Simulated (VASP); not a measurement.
# TePb (Fm-3m) in VASP: elastic constants with LDA

Aim: the elastic constants of TePb with LDA.

All numbers are computed with VASP 6.6.1; they aren't measurements. Logs are shortened: lines on timing, memory, paths and dates and some standing lists are left out, and cuts for length are marked.

### Step 1. The cell of the first run

The structure is cubic, space group Fm-3m (No. 225). The conventional cell has a = 6.380 Å, b = 6.380 Å, c = 6.380 Å, α = 90.00°, β = 90.00°, γ = 90.00°. Te (site symmetry m-3m) has 6 Pb at 3.19 Å within 4.2 Å. Pb (site symmetry m-3m) has 6 Te at 3.19 Å within 4.2 Å.

### Step 2. Elastic constants, LDA

INCAR reads:

```
SYSTEM = TePb
PREC = Accurate
ENCUT = 600
EDIFF = 1E-8
ISMEAR = 0
SIGMA = 0.01
LREAL = .False.
LASPH = .True.
NELM = 100
ALGO = Normal
ISIF = 3
LWAVE = .False.
LCHARG = .True.
NBANDS = 17
IBRION = 6
NFREE = 2
POTIM = 0.015
NSW = 1
```

KPOINTS reads:

```
Automatic mesh
0
Gamma
  10 10 10
  0 0 0
```

POSCAR reads:

```
TePb
1.0
    0.0000000000      3.1899254632      3.1899254632
    3.1899254632      0.0000000000      3.1899254632
    3.1899254632      3.1899254632      0.0000000000
Te Pb
1 1
Direct
    0.5000000000      0.5000000000      0.5000000000
    0.0000000000      0.0000000000      0.0000000000
```

Potentials or basis: VASP PAW LDA potentials, release 64 (Te, Pb_d).

Command:

```
> cat potpaw_LDA.64/Te/POTCAR potpaw_LDA.64/Pb_d/POTCAR > POTCAR
> mpirun -np 1 vasp_std > vasp.out
```

OUTCAR:

```text
SYSTEM = TePb
   PREC = Accurate
   ENCUT = 600
   EDIFF = 1E-8
   ISMEAR = 0
   LREAL = .False.
   LASPH = .True.
   NELM = 100
   ISIF = 3
   IBRION = 6
   NFREE = 2
   POTIM = 0.015
   NSW = 1

 ion  position               nearest neighbor table
   1  0.500  0.500  0.500-   2 3.19   2 3.19   2 3.19   2 3.19   2 3.19   2 3.19
   2  0.000  0.000  0.000-   1 3.19   1 3.19   1 3.19   1 3.19   1 3.19   1 3.19

  LATTYP: Found a face centered cubic cell.
 ALAT       =     6.3798509264

  Lattice vectors:

 A1 = (   0.0000000000,   3.1899254632,   3.1899254632)
 A2 = (   3.1899254632,   0.0000000000,   3.1899254632)
 A3 = (   3.1899254632,   3.1899254632,   0.0000000000)

Analysis of symmetry for initial positions (statically):
=====================================================================
 Subroutine PRICEL returns:
 Original cell was already a primitive cell.

 Routine SETGRP: Setting up the symmetry group for a
 face centered cubic supercell.

 Subroutine GETGRP returns: Found 48 space group operations
 (whereof 48 operations were pure point group operations)
 out of a pool of 48 trial point group operations.

The static configuration has the point symmetry O_h .

Analysis of symmetry for dynamics (positions and initial velocities):
=====================================================================
 Subroutine PRICEL returns:
 Original cell was already a primitive cell.

 Routine SETGRP: Setting up the symmetry group for a
 face centered cubic supercell.

 Subroutine GETGRP returns: Found 48 space group operations
 (whereof 48 operations were pure point group operations)
 out of a pool of 48 trial point group operations.

The dynamic configuration has the point symmetry O_h .

 Subroutine INISYM returns: Found 48 space group operations
 (whereof 48 operations are pure point group operations),
 and found     1 'primitive' translations

----------------------------------------------------------------------------------------

                                     Primitive cell

  volume of cell :      64.9190

  direct lattice vectors                    reciprocal lattice vectors
     0.000000000  3.189925463  3.189925463    -0.156743474  0.156743474  0.156743474
     3.189925463  0.000000000  3.189925463     0.156743474 -0.156743474  0.156743474
     3.189925463  3.189925463  0.000000000     0.156743474  0.156743474 -0.156743474

  length of vectors
     4.511235853  4.511235853  4.511235853     0.271487661  0.271487661  0.271487661

  position of ions in fractional coordinates (direct lattice)
     0.500000000  0.500000000  0.500000000
     0.000000000  0.000000000  0.000000000

  ion indices of the primitive-cell ions
   primitive index   ion index
                 1           1
                 2           2

----------------------------------------------------------------------------------------

 KPOINTS: Automatic mesh

Automatic generation of k-mesh.
 Grid dimensions read from file:
 generate k-points for:   10   10   10

 Generating k-lattice:

  Cartesian coordinates                     Fractional coordinates (reciprocal lattice)
    -0.015674347  0.015674347  0.015674347     0.100000000  0.000000000  0.000000000
     0.015674347 -0.015674347  0.015674347     0.000000000  0.100000000  0.000000000
     0.015674347  0.015674347 -0.015674347     0.000000000  0.000000000  0.100000000

  Length of vectors
     0.027148766  0.027148766  0.027148766

  Shift w.r.t. Gamma in fractional coordinates (k-lattice)
     0.000000000  0.000000000  0.000000000

 Subroutine IBZKPT returns following result:
 ===========================================

 Found     47 irreducible k-points:

 Following reciprocal coordinates:
            Coordinates               Weight
  0.000000  0.000000  0.000000      1.000000
  0.100000  0.000000  0.000000      8.000000
  0.200000  0.000000  0.000000      8.000000
  0.300000  0.000000  0.000000      8.000000
  0.400000  0.000000  0.000000      8.000000
  0.500000  0.000000  0.000000      4.000000
[... 16 lines left out ...]
  0.300000  0.300000  0.000000      6.000000
[... 25 lines left out ...]
   NFREE  =      2    steps in history (QN), initial steepest desc. (CG)
   ISIF   =      3    stress and relaxation
   ISYM   =      2    0-nonsym 1-usesym 2-fastsym
   POTIM  = 0.0150    time-step for ionic-motion
   TEBEG  =    0.0;   TEEND  =   0.0 temperature during run
   PSTRESS=    0.0 pullay stress
   NELECT =      20.0000    total number of electrons
   NUPDOWN=      -1.0000    fix difference up-down
   EMIN   =  10.00;   EMAX   =-10.00  energy-range for DOS
   EFERMI =   0.00;   METHOD = LEGACY
   ISMEAR =     0;   SIGMA  =   0.01  broadening in eV -4-tet -1-fermi 0-gaus
   EFERMI_NEDOS =   21; number of points for ismear=-14 and -15
   IALGO  =     38    algorithm
   IMIX   =      4    mixing-type and parameters
     AMIX     =   0.40;   BMIX     =  1.00
     AMIX_MAG =   1.60;   BMIX_MAG =  1.00
  volume/ion in A,a.u.               =      32.46       219.05
  Fermi-wavevector in a.u.,A,eV,Ry     =   1.105675  2.089423 16.633367  1.222518
  Thomas-Fermi vector in A             =   2.242166
   LORBIT       =      0    0 simple, 1 ext, 2 COOP (PROOUT), +10 PAW based schemes
   GGA     = CA    functional components
   LHFCALC =     F    Hartree Fock is set to
   AEXX    =    0.0000 exact exchange contribution
   IVDW    =     0    specifies the selected vdW correction
   LEPSILON=     F    determine dielectric tensor
   LRPA    =     F    only Hartree local field effects (RPA)
 finite differences with symmetry
 non-spin polarized calculation
 Gauss-broadening in eV      SIGMA  =   0.01
  energy-cutoff  :      600.00
  volume of cell :       64.92
 maximum number of plane-waves:      2200
   NGX = 17   NGY = 17   NGZ = 17

--------------------------------------- Ionic step        1  -------------------------------------------

 number of electron      19.9999999 magnetization

 Free energy of the ion-electron system (eV)
  ---------------------------------------------------
  ext. energy  EPLUGINS =         0.00000000
  ---------------------------------------------------
  free energy    TOTEN  =        -8.77508307 eV

  energy without entropy =       -8.77508307  energy(sigma->0) =       -8.77508307

------------------------ aborting loop because EDIFF is reached ----------------------------------------

  FORCE on cell =-STRESS in cart. coord.  units (eV):
  Direction    XX          YY          ZZ          XY          YZ          ZX
  --------------------------------------------------------------------------------------
  -------------------------------------------------------------------------------------
  Total        0.0457481      0.0457481      0.0457481      0.0000000      0.0000000     -0.0000000
  in kB        1.1290469      1.1290469      1.1290469      0.0000000      0.0000000     -0.0000000
  external PRESSURE =       1.1290469 kB  Pullay stress =       0.0000000 kB
[... 89 lines left out ...]
  FREE ENERGIE OF THE ION-ELECTRON SYSTEM (eV)
  ---------------------------------------------------
  free  energy   TOTEN  =        -8.7676360923 eV

  energy  without entropy=       -8.7676360923  energy(sigma->0) =       -8.76763609

[... ionic steps 4 to 14 ...]

--------------------------------------- Ionic step       15  -------------------------------------------

 number of electron      19.9999999 magnetization

------------------------ aborting loop because EDIFF is reached ----------------------------------------
[... 67 lines left out ...]
--------------------------------------- Ionic step       17  -------------------------------------------

 number of electron      20.0000000 magnetization

 Free energy of the ion-electron system (eV)
  ---------------------------------------------------
  ext. energy  EPLUGINS =         0.00000000
  ---------------------------------------------------
  free energy    TOTEN  =        -8.77500902 eV

  energy without entropy =       -8.77500902  energy(sigma->0) =       -8.77500902

 E-fermi :   6.0385     XC(G=0):  -9.7435

 val. band max:        5.9324982912   @ k =   0.5000   0.0000   0.0000
 cond. band min:       6.4879669313   @ k =   0.5000   0.0000   0.0000
 fundamental gap:      0.5554686400
 Fermi energy:         6.0385470009

 k-point     1 :       0.0000    0.0000    0.0000
  band No.  band energies     occupation
      1     -10.8144      2.00000
      2     -10.8144      2.00000
      3     -10.7974      2.00000
      4     -10.7974      2.00000
      5     -10.7974      2.00000
      6      -6.4567      2.00000
[... 457 lines left out ...]
      4     -10.7742      2.00000
      5     -10.7730      2.00000
      6      -5.1075      2.00000
[... 9 lines left out ...]
     16      15.6017      0.00000
     17      16.0759      0.00000

 [... further k-points ...]
[... 5 lines left out ...]
  --------------------------------------------------------------------------------------
  -------------------------------------------------------------------------------------
  Total        0.0495661      0.0456025      0.0456025      0.0000000      0.0000000      0.0000000
  in kB        1.2232737      1.1254536      1.1254536      0.0000000      0.0000000      0.0000000
  external PRESSURE =       1.1580603 kB  Pullay stress =       0.0000000 kB
[... 17 lines left out ...]
  FREE ENERGIE OF THE ION-ELECTRON SYSTEM (eV)
  ---------------------------------------------------
  free  energy   TOTEN  =        -8.7750090249 eV

  energy  without entropy=       -8.7750090249  energy(sigma->0) =       -8.77500902

 INTERNAL STRAIN TENSORS FROM STRAINED CELLS
 ============================================

 INTERNAL STRAIN TENSOR FOR ION    1 for displacements in x,y,z  (eV/Angst):
          X           Y           Z          XY          YZ          ZX
  --------------------------------------------------------------------------------
  x     0.00000    -0.00000    -0.00000     0.00000     0.00000    -0.00000
  y    -0.00000    -0.00000     0.00000    -0.00000     0.00000     0.00000
  z     0.00000     0.00000    -0.00000     0.00000     0.00000    -0.00000

 INTERNAL STRAIN TENSORS FROM DISPLACED ATOMS
 ============================================

 INTERNAL STRAIN TENSOR FOR ION    1 for displacements in x,y,z  (eV/Angst):
          X           Y           Z          XY          YZ          ZX
  --------------------------------------------------------------------------------
  x     0.00000     0.00000     0.00000     0.00000     0.00000     0.00000
  y     0.00000     0.00000     0.00000     0.00000     0.00000     0.00000
  z     0.00000     0.00000     0.00000     0.00000     0.00000     0.00000

 INTERNAL STRAIN TENSOR FOR ION    2 for displacements in x,y,z  (eV/Angst):
          X           Y           Z          XY          YZ          ZX
  --------------------------------------------------------------------------------
  x     0.00000     0.00000     0.00000     0.00000     0.00000     0.00000
  y     0.00000     0.00000     0.00000     0.00000     0.00000     0.00000
  z     0.00000     0.00000     0.00000     0.00000     0.00000     0.00000

 Eigenvectors and eigenvalues of the dynamical matrix
 ----------------------------------------------------

   1 f  =    1.429226 THz     8.980092 2PiTHz   47.673846 cm-1     5.910801 meV
             X         Y         Z           dx          dy          dz
      3.189925  3.189925  3.189925     0.000000   -0.785938    0.000000
      0.000000  0.000000  0.000000     0.000000    0.618305    0.000000
[... 21 lines left out ...]
   6 f/i=    0.001733 THz     0.010891 2PiTHz    0.057820 cm-1     0.007169 meV
             X         Y         Z           dx          dy          dz
      3.189925  3.189925  3.189925    -0.615877    0.054747    0.000000
      0.000000  0.000000  0.000000    -0.782851    0.069590    0.000000

--------------------------------------------------------------------------------------------------------

 ELASTIC MODULI CONTR FROM IONIC RELAXATION (kBar)
 Direction    XX          YY          ZZ          XY          YZ          ZX
 --------------------------------------------------------------------------------
 XX           0.0000      0.0000      0.0000      0.0000      0.0000      0.0000
 YY           0.0000      0.0000      0.0000      0.0000      0.0000      0.0000
 ZZ           0.0000      0.0000      0.0000      0.0000      0.0000      0.0000
 XY           0.0000      0.0000      0.0000      0.0000      0.0000      0.0000
 YZ           0.0000      0.0000      0.0000      0.0000      0.0000      0.0000
 ZX           0.0000      0.0000      0.0000      0.0000      0.0000      0.0000
 --------------------------------------------------------------------------------

 TOTAL ELASTIC MODULI (kBar)
 Direction    XX          YY          ZZ          XY          YZ          ZX
 --------------------------------------------------------------------------------
 XX        1394.9574     45.6350     45.6350     -0.0000      0.0000      0.0000
 YY          45.6350   1394.9574     45.6350      0.0000      0.0000     -0.0000
 ZZ          45.6350     45.6350   1394.9574     -0.0000      0.0000     -0.0000
 XY          -0.0000      0.0000     -0.0000    159.0693      0.0000     -0.0000
 YZ           0.0000      0.0000      0.0000      0.0000    159.0693      0.0000
 ZX           0.0000     -0.0000     -0.0000     -0.0000      0.0000    159.0693
 --------------------------------------------------------------------------------
```

It took 36 min on 1 thread of Intel Xeon Platinum 8259CL at 2.50GHz (Skylake/Cascade Lake), shared host; peak memory 0.66 GiB.

Results:

| Item | Value |
| --- | --- |
| Elastic constants C11, C12, C44 | 140, 5, 16 GPa |
| Voigt bulk modulus | 50 GPa |
| Highest phonon frequency at Γ, LO-TO splitting left out | 48 cm⁻¹ |

Phonon frequencies in cm⁻¹ (negative: imaginary):
```tsv
q point	frequencies
(0.000, 0.000, 0.000)	0 0 0 48 48 48
```

Elastic tensor in Voigt notation (GPa, in the Cartesian axes of the cell as first typed):
```
140   5   5   0   0   0
  5 140   5   0   0   0
  5   5 140   0   0   0
  0   0   0  16   0   0
  0   0   0   0  16   0
  0   0   0   0   0  16
```

Clamped-ion elastic tensor (GPa):
```
140   5   5   0   0   0
  5 140   5   0   0   0
  5   5 140   0   0   0
  0   0   0  16   0   0
  0   0   0   0  16   0
  0   0   0   0   0  16
```

On the elastic constants: the cell is under a pressure of 0.11 GPa, the mean of the first three numbers on the first "in kB" line of OUTCAR. By the convention of its IBRION = 6 tables, VASP leaves the pressure out of the nine constants of the upper-left block (C11, C12, …, C33). The slopes of stress against strain, which give the moduli and decide stability, include it. So 0.11 GPa was added to those nine, and the others, such as C44, are unchanged. That makes C11 140 GPa in place of 139. The table in the OUTCAR excerpt is as VASP printed it.

Caveat: spin-orbit coupling is left out, which moves the levels of the heavy elements.
